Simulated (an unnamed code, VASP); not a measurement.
**Two plane-wave programs on BN**

```
CELL_PARAMETERS angstrom
2.67075 0.00000 0.00000
-1.33537 2.15498 0.00000
0.00000 0.00000 6.25690
ATOMIC_POSITIONS crystal
B 0.34650 0.69299 0.25000
B 0.65350 0.30701 0.75000
N 0.31665 0.63330 0.75000
N 0.68335 0.36670 0.25000
```

Change from the starting cell: normal strain along x +0.0733, normal strain along z -0.0367.

Alike in both runs: functional LDA; k mesh 12 × 12 × 4; occupations gaussian, width 0.05 eV; no spin polarisation.

The unnamed code relaxed the structure, and its values are those at the end. VASP's run is a single point on that final structure, the one shown.

```csv
,VASP,unnamed code
version,VASP 6.6.1,unnamed code
potentials or method,"VASP PAW LDA potentials, release 64 (B, N), cutoff 520 eV","scalar-relativistic, plane waves, PAW"
valence electrons in the cell,16,16
```

|  | VASP | unnamed code | unnamed code less VASP |
| --- | --- | --- | --- |
| gap on the k mesh at the Fermi level (eV) | 3.62 | 3.63 | +0.010 |
| least direct gap on the mesh (eV) | 3.77 | 3.78 | +0.010 |
| pressure (GPa) | -22.4 | -22.9 | -0.52 |
| rms of the force components (eV/Å) | 0.006 | 0.000 | -0.0053 |

LDA's correlation is that of Perdew and Zunger in VASP and of Perdew and Wang (1992) in the unnamed code. The unnamed code's warnings: stress scf threshold loose.

Run times:

|  | unnamed code | VASP |
| --- | --- | --- |
| wall time | 7.9 s | not given |
| run on | 1 thread | 1 core |
| processor | Intel Xeon 6975P-C (Granite Rapids) | Intel Xeon Platinum 8559C (Emerald Rapids) |
| launch command | `dft run input.yaml --threads 1 --pin off --max-ram 2048MiB --backend cpu --events-out ev --progress --plain --runs-dir out` | `mpirun -np 1 vasp_std > vasp.out` |

Each time is that of a single run on a shared host, so it is rough. The unnamed code's time covers its whole relaxation, of 4 steps. The unnamed code was a development build.
